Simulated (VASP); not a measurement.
Wanted: the native input for a VASP 6.6.1 run.

* Task: relaxation of cell and atoms
* Functional: PBEsol
* Potentials or basis: VASP PAW PBE potentials, release 64 (Be)
* Cutoff: 600 eV
* k mesh: 25 × 25 × 13
* Occupations: fermi-dirac, width 0.05 eV
* Spin: no spin polarisation
* Target pressure: 290 GPa
* Dipole correction: no
* Further INCAR settings: ALGO = Normal; EDIFF = 1e-06; IBRION = 2; EDIFFG = -0.005; NSW = 60; ISIF = 3

The structure of Be lies in POSCAR:

```
Be
1.0
    1.7560587847      0.0000000000      0.0000000000
   -0.8780293923      1.5207915181      0.0000000000
    0.0000000000      0.0000000000      2.8448152312
Be
2
Direct
    0.3333333333      0.6666666667      0.2500000000
    0.6666666667      0.3333333333      0.7500000000
```

The input as run:

INCAR

```
SYSTEM = Be
PREC     = Accurate       ! precision mode
ENCUT    = 600            ! plane-wave cutoff, eV
EDIFF    = 1E-6           ! SCF threshold, eV
ISMEAR   = -1             ! smearing method
SIGMA    = 0.05           ! smearing width, eV
LREAL    = .FALSE.        ! projectors in reciprocal space
LASPH    = .TRUE.         ! aspherical terms in the spheres
NELM     = 100            ! most SCF steps
ALGO     = Normal         ! electronic algorithm
ISIF     = 3              ! what is computed and relaxed
LWAVE    = .FALSE.        ! write WAVECAR
LCHARG   = .FALSE.        ! write CHGCAR
GGA      = PS             ! functional
IBRION   = 2              ! ionic algorithm
NSW      = 60             ! ionic steps
EDIFFG   = -0.005         ! ionic threshold
PSTRESS  = 2900.0
```

KPOINTS

```
regular mesh
0
G
  25 25 13
  0 0 0
```

Potentials or basis: VASP PAW PBE potentials, release 64 (Be).

Run with:

```sh
$ cat potpaw_PBE.64/Be/POTCAR > POTCAR
$ mpirun -np 1 vasp_std > vasp.out
```

It gave:

* Relaxed volume: 3.84 Å³/atom
* Relaxed cell: a = 1.763 Å, b = 1.763 Å, c = 2.848 Å, α = 90.00°, β = 90.00°, γ = 120.00°
* Space group after relaxing (to 0.1 Å): P6_3/mmc (No. 194)
* Energy change on relaxing (the run minimises the enthalpy): -66.9 meV/atom
* Ionic steps: 6
* Pressure after relaxing: 290.1 GPa
* Band gap on the k mesh: zero (bands 2 and 3 overlap by 2.50 eV)

Caveat: the cell is relaxed towards a set pressure, so the run minimises the enthalpy, not the energy; the PAW data sets were made with another functional, which shifts forces and pressure a little.

Run time: 14 s on 1 thread of Intel(R) Xeon(R) 6975P-C (Granite Rapids), with other jobs on the host, peak memory 0.13 GiB.
